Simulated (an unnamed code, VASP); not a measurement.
## Hf2S: VASP beside the unnamed code

```xyz
6
Lattice="-3.3465 0.0000 0.0000 -1.6733 -2.8982 0.0000 0.0000 0.0000 14.6642" Properties=species:S:1:pos:R:3 pbc="T T T"
Hf   -3.3465   -1.9321    4.6496
Hf   -1.6733   -0.9661   10.4817
Hf   -3.3465   -1.9321    1.1825
Hf   -1.6733   -0.9661    7.0147
S    -1.6733   -2.8982    2.9161
S     0.0000    0.0000    8.7482
```

Alike in both runs: task single point; functional PBEsol; k mesh 16 × 16 × 4; occupations gaussian, width 0.15 eV; no spin polarisation.

```csv
,VASP,unnamed code
version,VASP 6.6.1,unnamed code
potentials or method,"VASP PAW PBE potentials, release 64 (Hf_pv, S)","scalar-relativistic, plane waves, PAW"
plane-wave cutoff (eV),520,420
valence electrons in the cell,52,116
```

VASP gave:

```
gap on the k mesh at the Fermi level (eV)                     : none
pressure (GPa)                                                : -5.2
traceless stress, the component that is largest in VASP (GPa) : 2.11
rms of the force components (eV/Å)                            : 0.088
```

Estimate the unnamed code's values.

gap on the k mesh at the Fermi level (eV): none; pressure (GPa): -4.8; traceless stress, the component that is largest in VASP (GPa): 2.08; rms of the force components (eV/Å): 0.078.

VASP's potentials were made for PBE, not for PBEsol. Atom by atom the forces differ by 0.017 eV/Å (rms over components). A gap of «none» marks a metal or a gap that the smearing closes. VASP's potentials hold 52 valence electrons a cell and the unnamed code's 116, so a difference there can come from the potentials and not from the codes.

Neither program's run includes spin-orbit coupling.

Time and hardware:

|  | VASP | unnamed code |
| --- | --- | --- |
| wall time | not given | 15 s |
| run on | 1 core | 2 threads |
| processor | virtual AMD Turin | Intel Xeon 6975P-C (Granite Rapids) |
| launch command | `mpirun -np 1 vasp_std > vasp.out` | `dft run input.yaml --threads 2 --pin off --max-ram 5120MiB --backend cpu --events-out ev --progress --plain --runs-dir out` |

Each time is that of a single run on a host shared with other jobs, which can slow it. A time includes anything else that the run computed. The unnamed code was a development build. These times show the scale of the cost.
